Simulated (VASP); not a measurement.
A run of VASP 6.6.1:

INCAR

```
  ALGO = Normal
  EDIFF = 1E-6
  ENCUT = 500
  GGA = PE
  GGA_COMPAT = False
  ISIF = 2
  ISMEAR = 0
  LASPH = True
  LCHARG = False
  LREAL = False
  LWAVE = False
  NBANDS = 11
  NELM = 120
  PREC = Accurate
  SIGMA = 0.019000000000000003
```

KPOINTS

```
k-points
0
Gamma
  8 8 8
```

POSCAR

```
AlAs
1.0
    0.0000000000      2.8304000000      2.8304000000
    2.8304000000      0.0000000000      2.8304000000
    2.8304000000      2.8304000000      0.0000000000
As Al
1 1
Direct
    0.7500000000      0.7500000000      0.7500000000
    0.0000000000      0.0000000000      0.0000000000
```

Potentials or basis: VASP PAW PBE potentials, release 64 (As, Al).

Command:

```console
$ cat potpaw_PBE.64/As/POTCAR potpaw_PBE.64/Al/POTCAR > POTCAR
$ mpirun -np 1 vasp_std > vasp.out
```

Hardware: 1 thread of Intel(R) Xeon(R) Platinum 8259CL CPU @ 2.50GHz (Skylake/Cascade Lake), with other jobs on the host.

Q: How long does it take, and how much memory?

A: Run time: 13 s on 1 thread of Intel(R) Xeon(R) Platinum 8259CL CPU @ 2.50GHz (Skylake/Cascade Lake), with other jobs on the host, peak memory 0.17 GiB. Counts: scf iterations 12, k points 29.
